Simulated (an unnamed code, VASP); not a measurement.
BaF2: VASP beside the unnamed code

```
Ba F
1.0
     0.00000    3.19008    3.19008
     3.19008    0.00000    3.19008
     3.19008    3.19008    0.00000
Ba F
1 2
Direct
  0.00000 0.00000 0.00000
  0.25000 0.25000 0.25000
  0.75000 0.75000 0.75000
```

Change from the starting cell: hydrostatic strain +3.0%.

Alike in both runs: task single point; functional r2SCAN; k mesh 8 × 8 × 8; non-collinear spin, spin-orbit coupling.

|  | VASP | unnamed code |
| --- | --- | --- |
| version | VASP 6.6.1 | unnamed code |
| potentials or method | VASP PAW PBE potentials, release 64 (Ba_sv, F) | plane waves, PAW |
| plane-wave cutoff (eV) | 660 | 500 |
| occupations | gaussian, width 0.01 eV | fixed |
| valence electrons in the cell | 24 | 24 |

```csv
,VASP,unnamed code,unnamed code less VASP
pressure (GPa),-3.8,-4.4,-0.57
```

VASP's potentials were made for PBE, not for r2SCAN.

How long it took:

- unnamed code: 8.6 s of wall time on 1 NVIDIA H100 GPU, with 2 threads of an AMD EPYC 7R13 (Zen 3).

Each time is that of a single run on a host shared with other jobs, which can slow it. A run may also have computed things that aren't shown. The unnamed code was a development build. These times show the scale of the cost.
